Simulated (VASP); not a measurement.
Wanted: the native input for a VASP 6.6.1 run.

```yaml
Task: single point
Functional: PBEsol
Potentials_or_basis: VASP PAW PBE potentials, release 64 (Mn_pv, Si)
Cutoff: 520 eV
k_mesh: 10 × 10 × 10
Occupations: gaussian, width 0.05 eV
Spin: collinear spin, ferrimagnetic start
Starting_moments: "[2.57, -0.83, -0.83, 0.04] μB"
Dipole_correction: no
k_mesh_for_the_DOS: 15 × 15 × 15
Occupations_for_the_DOS: tetrahedron
Further_INCAR_settings: ALGO = Fast; EDIFF = 1e-06; NBANDS = 34
```

Mn3Si:

```xyz
4
Lattice="0.0000 2.8610 2.8610 2.8610 0.0000 2.8610 2.8610 2.8610 0.0000" Properties=species:S:1:pos:R:3 pbc="T T T"
Mn    2.8610    2.8610    2.8610
Mn    1.4305    1.4305    1.4305
Mn    4.2915    4.2915    4.2915
Si    0.0000    0.0000    0.0000
```

The input as run:

POSCAR

```
Mn3Si
1.0
    0.0000000000      2.8610000000      2.8610000000
    2.8610000000      0.0000000000      2.8610000000
    2.8610000000      2.8610000000      0.0000000000
Mn Si
3 1
Direct
    0.5000000000      0.5000000000      0.5000000000
    0.2500000000      0.2500000000      0.2500000000
    0.7500000000      0.7500000000      0.7500000000
    0.0000000000      0.0000000000      0.0000000000
```

INCAR.step1

```
SYSTEM = Mn3Si
PREC     = Accurate       ! precision mode
ENCUT    = 520            ! plane-wave cutoff, eV
EDIFF    = 1E-6           ! SCF threshold, eV
ISMEAR   = 0              ! smearing method
SIGMA    = 0.05           ! smearing width, eV
LREAL    = .False.        ! projectors in reciprocal space
LASPH    = .True.         ! aspherical terms in the spheres
NELM     = 150            ! most SCF steps
ALGO     = Fast           ! electronic algorithm
ISIF     = 2              ! what is computed and relaxed
LWAVE    = .False.        ! write WAVECAR
LCHARG   = .True.         ! write CHGCAR
ISPIN    = 2              ! spin polarisation
MAGMOM   = 2.57 -0.83 -0.83 0.04 ! initial moments
LMAXMIX  = 4              ! l up to which the mixer works
GGA      = PS             ! functional
NBANDS   = 34             ! bands
```

KPOINTS.step1

```
regular mesh
0
Gamma
  10 10 10
  0 0 0
```

INCAR.step2

```
SYSTEM = Mn3Si
PREC     = Accurate       ! precision mode
ENCUT    = 520            ! plane-wave cutoff, eV
EDIFF    = 1E-6           ! SCF threshold, eV
ISMEAR   = -5             ! smearing method
SIGMA    = 0.05           ! smearing width, eV
LREAL    = .False.        ! projectors in reciprocal space
LASPH    = .True.         ! aspherical terms in the spheres
NELM     = 150            ! most SCF steps
ALGO     = Fast           ! electronic algorithm
ISIF     = 2              ! what is computed and relaxed
LWAVE    = .False.        ! write WAVECAR
LCHARG   = .False.        ! write CHGCAR
ISPIN    = 2              ! spin polarisation
MAGMOM   = 2.57 -0.83 -0.83 0.04 ! initial moments
LORBIT   = 11             ! projections on sites
LMAXMIX  = 4              ! l up to which the mixer works
GGA      = PS             ! functional
NBANDS   = 34             ! bands
NEDOS    = 2001           ! points of the DOS
ICHARG   = 11             ! starting density
```

KPOINTS.step2

```
regular mesh
0
Gamma
  15 15 15
  0 0 0
```

Potentials or basis: VASP PAW PBE potentials, release 64 (Mn_pv, Si).

The run is started by

```bash
$ cat potpaw_PBE.64/Mn_pv/POTCAR potpaw_PBE.64/Si/POTCAR > POTCAR
$ cp INCAR.step1 INCAR
$ cp KPOINTS.step1 KPOINTS
$ mpirun -np 1 vasp_std > vasp.out
$ cp INCAR.step2 INCAR
$ cp KPOINTS.step2 KPOINTS
$ mpirun -np 1 vasp_std > vasp.out
```

Results of the run:

The net moment is 1.01 μB per cell. The site moments are Mn +2.65, -0.87 (each value once); Si +0.05 μB. The valence electrons inside the program's atomic spheres are Mn 11.81, 11.91 (each value once); Si 1.61.

Run time: 5.5 min on 1 thread of AMD EPYC 9R45 96-Core Processor (Zen 5) (shared host), peak memory 0.34 GiB.
